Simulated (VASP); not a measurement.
# HgS (P3_221) in VASP: notebook

HgS is run at these levels: PBEsol; tasks: relaxation of cell and atoms, single point.

Program: VASP 6.6.1. These are calculated values, not measurements. Logs are shortened: lines on timing, memory, paths and dates and some standing lists are left out, and cuts for length are marked.

### 1 The cell of the first run

Symmetry: P3_221, No. 154, trigonal system. Conventional cell: a = 4.145 Å, b = 4.145 Å, c = 9.496 Å, α = 90.00°, β = 90.00°, γ = 120.00°. Hg (site symmetry 2) has 4 S at 2.37 to 3.09 Å within 3.1 Å. Within 3.1 Å of S (site symmetry 2) lie 4 Hg at 2.37 to 3.09 Å.

### 2 Relaxation of cell and atoms, PBEsol

The input, INCAR:

```
ALGO     = Normal         # electronic algorithm
EDIFF    = 1E-7           # SCF threshold, eV
EDIFFG   = -0.005         # ionic threshold
ENCUT    = 550            # plane-wave cutoff, eV
GGA      = PS             # functional
GGA_COMPAT= False        
IBRION   = 2              # ionic algorithm
ISIF     = 3              # what is computed and relaxed
ISMEAR   = 0              # smearing method
LASPH    = True           # aspherical terms in the spheres
LCHARG   = False          # write CHGCAR
LREAL    = False          # projectors in reciprocal space
LWAVE    = False          # write WAVECAR
NELM     = 120            # most SCF steps
NELMIN   = 4            
NSW      = 100            # ionic steps
PREC     = Accurate       # precision mode
SIGMA    = 0.02           # smearing width, eV
```

The input, KPOINTS:

```
k-points
0
Gamma
  9 9 4
```

The input, POSCAR:

```
HgS
1.0
    4.1450020357      0.0000000000      0.0000000000
   -2.0725010179      3.5896770617      0.0000000000
    0.0000000000      0.0000000000      9.4960000000
Hg S
3 3
Direct
    0.7198000000      0.0000000000      0.6666666667
    0.0000000000      0.7198000000      0.3333333333
    0.2802000000      0.2802000000      0.0000000000
    0.4889000000      0.0000000000      0.1666666667
    0.0000000000      0.4889000000      0.8333333333
    0.5111000000      0.5111000000      0.5000000000
```

Potentials or basis: VASP PAW PBE potentials, release 64 (Hg_sv_GW, S).

On the command line:

```
> cat potpaw_PBE.64/Hg_sv_GW/POTCAR potpaw_PBE.64/S/POTCAR > POTCAR
> mpirun -np 1 vasp_std > vasp.out
```

OUTCAR:

```text
EDIFF = 1E-7
   EDIFFG = -0.005
   ENCUT = 550
   GGA = PS
   IBRION = 2
   ISIF = 3
   ISMEAR = 0
   LASPH = True
   LREAL = False
   NELM = 120
   NELMIN = 4
   NSW = 100
   PREC = Accurate

 ion  position               nearest neighbor table
   1  0.720  0.000  0.667-   5 2.37   6 2.37
   2  0.000  0.720  0.333-   4 2.37   6 2.37
   3  0.280  0.280  0.000-   5 2.37   4 2.37
   4  0.489  0.000  0.167-   2 2.37   3 2.37
   5  0.000  0.489  0.833-   1 2.37   3 2.37
   6  0.511  0.511  0.500-   2 2.37   1 2.37

  LATTYP: Found a hexagonal cell.
 ALAT       =     4.1450020357
 C/A-ratio  =     2.2909518302

  Lattice vectors:

 A1 = (   4.1450020357,   0.0000000000,   0.0000000000)
 A2 = (  -2.0725010179,   3.5896770617,   0.0000000000)
 A3 = (   0.0000000000,   0.0000000000,   9.4960000000)

Analysis of symmetry for initial positions (statically):
=====================================================================
 Subroutine PRICEL returns:
 Original cell was already a primitive cell.

 Routine SETGRP: Setting up the symmetry group for a
 hexagonal supercell.

 Subroutine GETGRP returns: Found  6 space group operations
 (whereof  2 operations were pure point group operations)
 out of a pool of 24 trial point group operations.

The static configuration has the point symmetry C_2 .
 The point group associated with its full space group is D_3 .

Analysis of symmetry for dynamics (positions and initial velocities):
=====================================================================
 Subroutine PRICEL returns:
 Original cell was already a primitive cell.

 Routine SETGRP: Setting up the symmetry group for a
 hexagonal supercell.

 Subroutine GETGRP returns: Found  6 space group operations
 (whereof  2 operations were pure point group operations)
 out of a pool of 24 trial point group operations.

The dynamic configuration has the point symmetry C_2 .
 The point group associated with its full space group is D_3 .

 Subroutine INISYM returns: Found  6 space group operations
 (whereof  2 operations are pure point group operations),
 and found     1 'primitive' translations

----------------------------------------------------------------------------------------

                                     Primitive cell

  volume of cell :     141.2931

  direct lattice vectors                    reciprocal lattice vectors
     4.145002036  0.000000000  0.000000000     0.241254405  0.139288296  0.000000000
    -2.072501018  3.589677062  0.000000000     0.000000000  0.278576591  0.000000000
     0.000000000  0.000000000  9.496000000     0.000000000  0.000000000  0.105307498

  length of vectors
     4.145002036  4.145002036  9.496000000     0.278576591  0.278576591  0.105307498

  position of ions in fractional coordinates (direct lattice)
     0.719800000  0.000000000  0.666666667
     0.000000000  0.719800000  0.333333333
     0.280200000  0.280200000  0.000000000
     0.488900000  0.000000000  0.166666667
     0.000000000  0.488900000  0.833333333
     0.511100000  0.511100000  0.500000000

  ion indices of the primitive-cell ions
   primitive index   ion index
                 1           1
                 2           2
                 3           3
                 4           4
                 5           5
                 6           6

----------------------------------------------------------------------------------------

 KPOINTS: k-points

Automatic generation of k-mesh.
 Grid dimensions read from file:
 generate k-points for:    9    9    4

 Generating k-lattice:

  Cartesian coordinates                     Fractional coordinates (reciprocal lattice)
     0.026806045  0.015476477  0.000000000     0.111111111 -0.000000000  0.000000000
     0.000000000  0.030952955  0.000000000     0.000000000  0.111111111  0.000000000
     0.000000000  0.000000000  0.026326874     0.000000000  0.000000000  0.250000000

  Length of vectors
     0.030952955  0.030952955  0.026326874

  Shift w.r.t. Gamma in fractional coordinates (k-lattice)
     0.000000000  0.000000000  0.000000000

 Subroutine IBZKPT returns following result:
 ===========================================

 Found     43 irreducible k-points:

 Following reciprocal coordinates:
            Coordinates               Weight
  0.000000  0.000000  0.000000      1.000000
  0.111111 -0.000000  0.000000      6.000000
  0.222222 -0.000000  0.000000      6.000000
  0.333333  0.000000  0.000000      6.000000
  0.444444 -0.000000  0.000000      6.000000
  0.111111  0.111111  0.000000      6.000000
[... 16 lines left out ...]
  0.222222  0.111111  0.250000     12.000000
 -0.111111  0.333333  0.250000     12.000000
 [... further k-points ...]
   k-points           NKPTS =     43   k-points in BZ     NKDIM =     43   number of bands    NBANDS=     46
   number of dos      NEDOS =    301   number of ions     NIONS =      6
   total plane-waves  NPLWV =  81920
   dimension x,y,z NGX =    32 NGY =   32 NGZ =   80
   dimension x,y,z NGXF=    64 NGYF=   64 NGZF=  160
   ions per type =               3   3
   NGX,Y,Z   is equivalent  to a cutoff of  12.83, 12.83, 14.01 a.u.
   NGXF,Y,Z  is equivalent  to a cutoff of  25.67, 25.67, 28.01 a.u.
 SYSTEM =  unknown system
   PREC   = accura    normal or accurate (medium, high low for compatibility)
   ISTART =      0    job   : 0-new  1-cont  2-samecut
   ICHARG =      2    charge: 1-file 2-atom 10-const
   ISPIN  =      1    spin polarized calculation?
   LNONCOLLINEAR =      F non collinear calculations
   LSORBIT =      F    spin-orbit coupling
   LASPH  =      T    aspherical Exc in radial PAW
   ENCUT  =  550.0 eV  40.42 Ry    6.36 a.u.   7.93  7.93 18.16*2*pi/ulx,y,z
   NELM   =    120;   NELMIN=  4; NELMDL= -5     # of ELM steps
   EDIFF  = 0.1E-06   stopping-criterion for ELM
   LREAL  =      F    real-space projection
   EDIFFG = -.5E-02   stopping-criterion for IOM
   NSW    =    100    number of steps for IOM
   IBRION =      2    ionic relax: 0-MD 1-quasi-New 2-CG
   NFREE  =      1    steps in history (QN), initial steepest desc. (CG)
   ISIF   =      3    stress and relaxation
   ISYM   =      2    0-nonsym 1-usesym 2-fastsym
   POTIM  = 0.5000    time-step for ionic-motion
   TEBEG  =    0.0;   TEEND  =   0.0 temperature during run
   PSTRESS=    0.0 pullay stress
   NELECT =      78.0000    total number of electrons
   NUPDOWN=      -1.0000    fix difference up-down
   EMIN   =  10.00;   EMAX   =-10.00  energy-range for DOS
   EFERMI =   0.00;   METHOD = LEGACY
   ISMEAR =     0;   SIGMA  =   0.02  broadening in eV -4-tet -1-fermi 0-gaus
   EFERMI_NEDOS =   21; number of points for ismear=-14 and -15
   IALGO  =     38    algorithm
   IMIX   =      4    mixing-type and parameters
     AMIX     =   0.40;   BMIX     =  1.00
     AMIX_MAG =   1.60;   BMIX_MAG =  1.00
  volume/ion in A,a.u.               =      23.55       158.92
  Fermi-wavevector in a.u.,A,eV,Ry     =   1.342969  2.537844 24.539013  1.803567
  Thomas-Fermi vector in A             =   2.471081
   LORBIT       =      0    0 simple, 1 ext, 2 COOP (PROOUT), +10 PAW based schemes
   GGA     = PS    functional components
   LHFCALC =     F    Hartree Fock is set to
   AEXX    =    0.0000 exact exchange contribution
   IVDW    =     0    specifies the selected vdW correction
   LEPSILON=     F    determine dielectric tensor
   LRPA    =     F    only Hartree local field effects (RPA)
 conjugate gradient relaxation of ions
 non-spin polarized calculation
 Gauss-broadening in eV      SIGMA  =   0.02
  energy-cutoff  :      550.00
  volume of cell :      141.29
 maximum number of plane-waves:      4170
   NGX = 15   NGY = 15   NGZ = 37

--------------------------------------- Ionic step        1  -------------------------------------------

 number of electron      77.9999989 magnetization

 Free energy of the ion-electron system (eV)
  ---------------------------------------------------
  ext. energy  EPLUGINS =         0.00000000
  ---------------------------------------------------
  free energy    TOTEN  =       -15.94037577 eV

  energy without entropy =      -15.94037577  energy(sigma->0) =      -15.94037577

------------------------ aborting loop because EDIFF is reached ----------------------------------------

  FORCE on cell =-STRESS in cart. coord.  units (eV):
  Direction    XX          YY          ZZ          XY          YZ          ZX
  --------------------------------------------------------------------------------------
  -------------------------------------------------------------------------------------
  Total        0.2799060      0.2799060      0.1554461     -0.0000000     -0.0000000     -0.0000000
  in kB        3.1739634      3.1739634      1.7626641     -0.0000000     -0.0000000     -0.0000000
  external PRESSURE =       2.7035303 kB  Pullay stress =       0.0000000 kB
[... 101 lines left out ...]
  FREE ENERGIE OF THE ION-ELECTRON SYSTEM (eV)
  ---------------------------------------------------
  free  energy   TOTEN  =       -15.9427072129 eV

  energy  without entropy=      -15.9427072129  energy(sigma->0) =      -15.94270721

[... ionic steps 4 to 19 ...]

--------------------------------------- Ionic step       20  -------------------------------------------

 number of electron      77.9999998 magnetization

------------------------ aborting loop because EDIFF is reached ----------------------------------------

  FORCE on cell =-STRESS in cart. coord.  units (eV):
  Direction    XX          YY          ZZ          XY          YZ          ZX
  --------------------------------------------------------------------------------------
  -------------------------------------------------------------------------------------
  Total        0.0443513      0.0443513     -0.0143481     -0.0000000      0.0000000     -0.0000000
  in kB        0.5105467      0.5105467     -0.1651671     -0.0000000      0.0000000     -0.0000000
  external PRESSURE =       0.2853087 kB  Pullay stress =       0.0000000 kB
[... 65 lines left out ...]
  energy  without entropy=      -15.9480183912  energy(sigma->0) =      -15.94801839

--------------------------------------- Ionic step       22  -------------------------------------------

 number of electron      77.9999999 magnetization

 Free energy of the ion-electron system (eV)
  ---------------------------------------------------
  ext. energy  EPLUGINS =         0.00000000
  ---------------------------------------------------
  free energy    TOTEN  =       -15.94805562 eV

  energy without entropy =      -15.94805562  energy(sigma->0) =      -15.94805562

 E-fermi :   4.1770     XC(G=0): -10.3063

 val. band max:        3.9944779320   @ k =   0.0000   0.1111   0.2500
 cond. band min:       5.2696013007   @ k =   0.0000   0.0000   0.0000
 fundamental gap:      1.2751233688
 Fermi energy:         4.1769684365

 k-point     1 :       0.0000    0.0000    0.0000
  band No.  band energies     occupation
      1    -110.4195      2.00000
      2    -110.4195      2.00000
      3    -110.4195      2.00000
      4     -58.8518      2.00000
      5     -58.8518      2.00000
      6     -58.8505      2.00000
[... 1165 lines left out ...]
     45       9.3953      0.00000
     46       9.8556      0.00000

 [... further k-points ...]

------------------------ aborting loop because EDIFF is reached ----------------------------------------

  FORCE on cell =-STRESS in cart. coord.  units (eV):
  Direction    XX          YY          ZZ          XY          YZ          ZX
  --------------------------------------------------------------------------------------
  -------------------------------------------------------------------------------------
  Total       -0.0135575     -0.0135575      0.0111945      0.0000000      0.0000000      0.0000000
  in kB       -0.1556991     -0.1556991      0.1285622      0.0000000      0.0000000      0.0000000
  external PRESSURE =      -0.0609453 kB  Pullay stress =       0.0000000 kB
[... 21 lines left out ...]
  FREE ENERGIE OF THE ION-ELECTRON SYSTEM (eV)
  ---------------------------------------------------
  free  energy   TOTEN  =       -15.9480556188 eV

  energy  without entropy=      -15.9480556188  energy(sigma->0) =      -15.94805562

 reached required accuracy - stopping structural energy minimisation
```

Wall time 63 min (1 thread of Intel Xeon Platinum 8559C (Emerald Rapids), shared host); peak memory 0.46 GiB.

Results:

```yaml
Free_energy: -15.9481 eV
Relaxed_volume: 23.25 Å³/atom
Relaxed_cell: a = 4.139 Å, b = 4.139 Å, c = 9.405 Å, α = 90.00°, β = 90.00°, γ = 120.00°
Space_group_after_relaxing_to_0.1_Å: P3_221 (No. 154)
Energy_gained_by_relaxing: 1.3 meV/atom
Ionic_steps: 22
Pressure_after_relaxing: 0.0 GPa
Largest_force_after_relaxing: 0.004 eV/Å
Band_gap_on_the_k_mesh: 1.28 eV (least direct gap 1.31 eV)
```

Forces in eV/Å, atoms in the order of the input:
```
Hg  -0.002  0.000  0.000
Hg   0.001 -0.002  0.000
Hg   0.001  0.002  0.000
S    0.004  0.000  0.000
S   -0.002  0.004  0.000
S   -0.002 -0.004  0.000
```

The path:
```tsv
step	energy change (eV)	largest force (eV/Å)	pressure (GPa)	volume (Å³)
1	0.0000	0.1546	0.27	141.29
2	-0.0023	0.0482	-0.32	142.11
3	-0.0023	0.0550	-0.28	142.05
4	-0.0042	0.0393	-0.19	141.58
5	-0.0056	0.0355	0.03	140.48
6	-0.0056	0.0293	0.00	140.66
7	-0.0058	0.0277	-0.02	140.60
8	-0.0063	0.0217	-0.05	140.39
9	-0.0070	0.0191	-0.11	139.99
10	-0.0069	0.0486	-0.21	139.19
11	-0.0072	0.0330	-0.15	139.61
12	-0.0073	0.0263	-0.10	139.46
13	-0.0074	0.0112	0.07	139.01
14	-0.0075	0.0097	0.04	139.10
15	-0.0074	0.0132	0.01	139.18
16	-0.0075	0.0122	0.03	139.14
17	-0.0075	0.0114	0.03	139.12
18	-0.0075	0.0117	0.01	139.11
19	-0.0075	0.0112	0.04	139.13
20	-0.0075	0.0104	0.03	139.18
21	-0.0076	0.0076	0.02	139.29
22	-0.0077	0.0043	-0.01	139.51
```

Final structure:
```
CELL_PARAMETERS angstrom
4.13854 0.00000 0.00000
-2.06927 3.58408 0.00000
0.00000 0.00000 9.40541
ATOMIC_POSITIONS crystal
Hg 0.71201 0.00000 0.66667
Hg 0.00000 0.71201 0.33333
Hg 0.28799 0.28799 0.00000
S 0.49895 0.00000 0.16667
S 0.00000 0.49895 0.83333
S 0.50105 0.50105 0.50000
```

Levels at points of the mesh, in eV from the valence-band top:
```
           k point  band 35  band 36  band 37  band 38  band 39  band 40  band 41  band 42  band 43  band 44
(0.00, 0.00, 0.00)    -1.48    -1.43    -0.37    -0.03    -0.03     1.28     3.17     3.17     4.84     4.84
(0.00, 0.00, 0.50)    -1.35    -1.35    -0.09    -0.03    -0.03     2.18     2.18     2.82     4.67     5.77
```

Caveat: the PAW data sets were made with another functional, which shifts forces and pressure a little; spin-orbit coupling is left out, which moves the levels of the heavy elements. A k mesh can miss the band edges.

(Continued in part 2 of 2.)
